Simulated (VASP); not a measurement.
# Ga3O4 (Fd-3m) in VASP: notebook, part 2 of 2

VASP 6.6.1. The steps go on from the part before.

## (3) Single point, PBE

This run uses another cell than the first one, of 11.41 Å³/atom.

Contents of INCAR:

```
ALGO = Normal ; EDIFF = 1E-7
ENCUT = 520 ; GGA = PE
ISIF = 2 ; ISMEAR = 0
LASPH = True ; LCHARG = False
LREAL = False ; LWAVE = False
NBANDS = 76 ; NELM = 60
PREC = Accurate ; SIGMA = 0.1
```

Contents of KPOINTS:

```
k-points
0
Gamma
  6 6 6
```

Contents of POSCAR:

```
Ga3O4
1.0
    0.0000000000      4.3061470073      4.3061470073
    4.3061470073      0.0000000000      4.3061470073
    4.3061470073      4.3061470073      0.0000000000
Ga O
6 8
Direct
    0.2500000000      0.2500000000      0.2500000000
    0.0000000000      0.0000000000      0.0000000000
    0.6250000000      0.1250000000      0.6250000000
    0.6250000000      0.6250000000      0.1250000000
    0.6250000000      0.6250000000      0.6250000000
    0.1250000000      0.6250000000      0.6250000000
    0.3875158315      0.3875158315      0.3875158315
    0.8624841685      0.8624841685      0.8624841685
    0.8624841685      0.4125474946      0.8624841685
    0.4125474946      0.8624841685      0.8624841685
    0.3875158315      0.8374525054      0.3875158315
    0.8374525054      0.3875158315      0.3875158315
    0.3875158315      0.3875158315      0.8374525054
    0.8624841685      0.8624841685      0.4125474946
```

Potentials or basis: VASP PAW PBE potentials, release 64 (Ga_d, O).

The run is started by

```console
$ cat potpaw_PBE.64/Ga_d/POTCAR potpaw_PBE.64/O/POTCAR > POTCAR
$ mpirun -np 1 vasp_std > vasp.out
```

OUTCAR:

```text
EDIFF = 1E-7
   ENCUT = 520
   GGA = PE
   ISIF = 2
   ISMEAR = 0
   LASPH = True
   LREAL = False
   NELM = 60
   PREC = Accurate

 ion  position               nearest neighbor table
   1  0.250  0.250  0.250-   7 2.05  11 2.05  12 2.05  13 2.05
   2  0.000  0.000  0.000-   8 2.05   9 2.05  10 2.05  14 2.05
   3  0.625  0.125  0.625-  10 2.05  12 2.05  13 2.05  14 2.05   7 2.05   8 2.05
[... 1480 lines left out ...]
 -----------------------------------------------------------------------------
  energy-cutoff  :      520.00
  volume of cell :      159.70
      direct lattice vectors                 reciprocal lattice vectors
     0.000000000  4.306147007  4.306147007    -0.116113082  0.116113082  0.116113082
     4.306147007  0.000000000  4.306147007     0.116113082 -0.116113082  0.116113082
     4.306147007  4.306147007  0.000000000     0.116113082  0.116113082 -0.116113082

 POSITION                                       TOTAL-FORCE (eV/Angst)
 -----------------------------------------------------------------------------------
      2.15307      2.15307      2.15307         0.000000      0.000000      0.000000
      0.00000      0.00000      0.00000         0.000000      0.000000      0.000000
      3.22961      5.38268      3.22961         0.000000      0.000000      0.000000
      3.22961      3.22961      5.38268         0.000000      0.000000      0.000000
      5.38268      5.38268      5.38268         0.000000      0.000000      0.000000
      5.38268      3.22961      3.22961         0.000000      0.000000      0.000000
      3.33740      3.33740      3.33740        -0.016091     -0.016091     -0.016091
      7.42797      7.42797      7.42797         0.016091      0.016091      0.016091
      5.49047      7.42797      5.49047        -0.016091      0.016091     -0.016091
      7.42797      5.49047      5.49047         0.016091     -0.016091     -0.016091
      5.27489      3.33740      5.27489         0.016091     -0.016091      0.016091
      3.33740      5.27489      5.27489        -0.016091      0.016091      0.016091
      5.27489      5.27489      3.33740         0.016091      0.016091     -0.016091
      5.49047      5.49047      7.42797        -0.016091     -0.016091      0.016091
 -----------------------------------------------------------------------------------
    total drift:                                0.000000      0.000000      0.000000

  FREE ENERGIE OF THE ION-ELECTRON SYSTEM (eV)
  ---------------------------------------------------
  free  energy   TOTEN  =       -79.3844625129 eV

  energy  without entropy=      -79.3617455354  energy(sigma->0) =      -79.37310402
```

Run time: 3.9 min. Hardware: 1 thread of Intel Xeon 6975P-C (Granite Rapids), shared host; peak memory 0.37 GiB.

What came out:

* Free energy: -79.3845 eV
* Pressure: 0.8 GPa
* Largest force: 0.028 eV/Å
* Band gap on the k mesh: zero (bands 63 and 64 overlap by 1.11 eV)

Forces on the atoms (eV/Å):
```
Ga   0.000  0.000  0.000
Ga   0.000  0.000  0.000
Ga   0.000  0.000  0.000
Ga   0.000  0.000  0.000
Ga   0.000  0.000  0.000
Ga   0.000  0.000  0.000
O   -0.016 -0.016 -0.016
O    0.016  0.016  0.016
O   -0.016  0.016 -0.016
O    0.016 -0.016 -0.016
O    0.016 -0.016  0.016
O   -0.016  0.016  0.016
O    0.016  0.016 -0.016
O   -0.016 -0.016  0.016
```

Levels at points of the mesh, in eV from the Fermi level:
| k point | band 61 | band 62 | band 63 | band 64 | band 65 | band 66 |
| --- | --- | --- | --- | --- | --- | --- |
| (0.00, 0.00, 0.00) | -4.41 | -4.41 | -3.16 | -0.73 | 0.81 | 0.81 |
| (0.50, 0.00, 0.00) | -4.45 | -4.45 | -0.45 | -0.38 | 1.40 | 2.48 |
| (0.50, 0.50, 0.00) | -4.48 | -4.48 | 0.30 | 0.30 | 1.91 | 1.91 |

## (4) Relaxation of cell and atoms, PBE

Contents of INCAR:

```
ALGO = Normal
EDIFF = 1E-7
EDIFFG = -0.08
ENCUT = 600
GGA = PE
IBRION = 2
ISIF = 3
ISMEAR = 0
LASPH = True
LCHARG = False
LREAL = False
LWAVE = False
NELM = 60
NSW = 36
PREC = Accurate
SIGMA = 0.2
```

Contents of KPOINTS:

```
k-points
0
Gamma
  3 3 3
```

Contents of POSCAR:

```
Ga3O4
1.0
    0.0000000000      4.3000000000      4.3000000000
    4.3000000000      0.0000000000      4.3000000000
    4.3000000000      4.3000000000      0.0000000000
Ga O
6 8
Direct
    0.7500000000      0.7500000000      0.7500000000
    0.5000000000      0.5000000000      0.5000000000
    0.1250000000      0.6250000000      0.1250000000
    0.1250000000      0.1250000000      0.6250000000
    0.1250000000      0.1250000000      0.1250000000
    0.6250000000      0.1250000000      0.1250000000
    0.8875000000      0.8875000000      0.8875000000
    0.3625000000      0.3625000000      0.3625000000
    0.3625000000      0.9125000000      0.3625000000
    0.9125000000      0.3625000000      0.3625000000
    0.8875000000      0.3375000000      0.8875000000
    0.3375000000      0.8875000000      0.8875000000
    0.8875000000      0.8875000000      0.3375000000
    0.3625000000      0.3625000000      0.9125000000
```

The run is started by

```console
$ cat potpaw_PBE.64/Ga_d/POTCAR potpaw_PBE.64/O/POTCAR > POTCAR
$ mpirun -np 1 vasp_std > vasp.out
```

Wall time 2.3 min (1 thread of Intel Xeon 6975P-C (Granite Rapids), shared host); peak memory 0.36 GiB.

It converged, with:

```
Free energy                           : -79.4480 eV
Relaxed volume                        : 11.50 Å³/atom
Relaxed cell                          : a = 6.107 Å, b = 6.107 Å, c = 6.107 Å, α = 60.00°, β = 60.00°, γ = 60.00°
Space group after relaxing (to 0.1 Å) : Fd-3m (No. 227)
Energy gained by relaxing             : 0.3 meV/atom
Ionic steps                           : 2
Pressure after relaxing               : -0.7 GPa
Largest force after relaxing          : 0.049 eV/Å
Band gap on the k mesh                : zero (bands 63 and 64 overlap by 0.83 eV)
```

Forces on the atoms (eV/Å):
```
Ga   0.000  0.000  0.000
Ga   0.000  0.000  0.000
Ga   0.000  0.000  0.000
Ga   0.000  0.000  0.000
Ga   0.000  0.000  0.000
Ga   0.000  0.000  0.000
O    0.028  0.028  0.028
O   -0.028 -0.028 -0.028
O    0.028 -0.028  0.028
O   -0.028  0.028  0.028
O   -0.028  0.028 -0.028
O    0.028 -0.028 -0.028
O   -0.028 -0.028  0.028
O    0.028  0.028 -0.028
```

Step by step:
```
step  energy change (eV)  largest force (eV/Å)  pressure (GPa)  volume (Å³)
   1              0.0000                0.0257            1.24       159.01
   2             -0.0035                0.0487           -0.72       161.05
```

Final structure:
```
CELL_PARAMETERS angstrom
0.00000 4.31828 4.31828
4.31828 0.00000 4.31828
4.31828 4.31828 0.00000
ATOMIC_POSITIONS crystal
Ga 0.75000 0.75000 0.75000
Ga 0.50000 0.50000 0.50000
Ga 0.12500 0.62500 0.12500
Ga 0.12500 0.12500 0.62500
Ga 0.12500 0.12500 0.12500
Ga 0.62500 0.12500 0.12500
O 0.88758 0.88758 0.88758
O 0.36242 0.36242 0.36242
O 0.36242 0.91275 0.36242
O 0.91275 0.36242 0.36242
O 0.88758 0.33725 0.88758
O 0.33725 0.88758 0.88758
O 0.88758 0.88758 0.33725
O 0.36242 0.36242 0.91275
```

Levels at points of the mesh, in eV from the Fermi level:
| k point | band 61 | band 62 | band 63 | band 64 | band 65 | band 66 |
| --- | --- | --- | --- | --- | --- | --- |
| (0.00, 0.00, 0.00) | -4.39 | -4.39 | -3.20 | -0.77 | 0.80 | 0.80 |

Caveat: the k points lie up to 0.42 Å⁻¹ apart in the final cell, too coarse for converged energies and pressures of a metal; the relaxation stopped at a loose force limit of 0.08 eV/Å, so its end isn't a converged minimum.

## (5) Summary

```tsv
task	cell	k mesh	cutoff (eV)	smearing	gap on the mesh (eV)	pressure (GPa)	largest force (eV/Å)
single point	a = 6.081 Å, angles 60.0°, 14 atoms	3 × 3 × 3	520	gaussian 0.2 eV	none	1.5	0.03
single point	a = 6.090 Å, angles 60.0°, 14 atoms	6 × 6 × 6	520	gaussian 0.1 eV	none	0.8	0.03
relaxation of cell and atoms	relaxed from a = 6.081 Å, angles 60.0°, 14 atoms	3 × 3 × 3	600	gaussian 0.2 eV	none	-0.7	0.05
```

Alike in all rows: level PBE; potentials or basis VASP PAW PBE potentials, release 64 (Ga_d, O); no spin polarisation.

Caveats: some runs use coarse meshes; the relaxation stopped at a loose force limit of 0.08 eV/Å, so its end isn't a converged minimum (at least some runs).

Total energies depend on the potentials used, so only differences within one code and one set of settings carry meaning.
